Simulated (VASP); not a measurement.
A run of VASP 6.6.1 is set up as follows.

Contents of INCAR:

```
SYSTEM = Ge
PREC = Accurate
ENCUT = 500
EDIFF = 1E-6
ISMEAR = 0
SIGMA = 0.1
LREAL = .False.
LASPH = .True.
NELM = 120
ALGO = Normal
ISIF = 2
LWAVE = .False.
LCHARG = .False.
NBANDS = 21
GGA_COMPAT = .False.
```

File KPOINTS:

```
regular mesh
0
Gamma
  14 14 14
  0 0 0
```

POSCAR

```
Ge
1.0
    0.0000000000      2.8107241901      2.8107241901
    2.8107241901      0.0000000000      2.8107241901
    2.8107241901      2.8107241901      0.0000000000
Ge
2
Direct
    0.0000000000      0.0000000000      0.0000000000
    0.2500000000      0.2500000000      0.2500000000
```

Potentials or basis: VASP PAW LDA potentials, release 64 (Ge_d).

Command:

```bash
$ cat potpaw_LDA.64/Ge_d/POTCAR > POTCAR
$ mpirun -np 1 vasp_std > vasp.out
```

**Question.** What does it give for the pressure?

**Answer.** 0.2 GPa.

**Question.** What does it give for the band gap on the k mesh?

**Answer.** 0.03 eV.

Caveat: the smearing spreads over this small gap. A k mesh can miss the band edges.

The LDA single point behind this (2 atoms in its input) took 44 s (wall time) on one MPI rank of Intel Xeon 8481C. The host was shared with other jobs, which can slow a run.
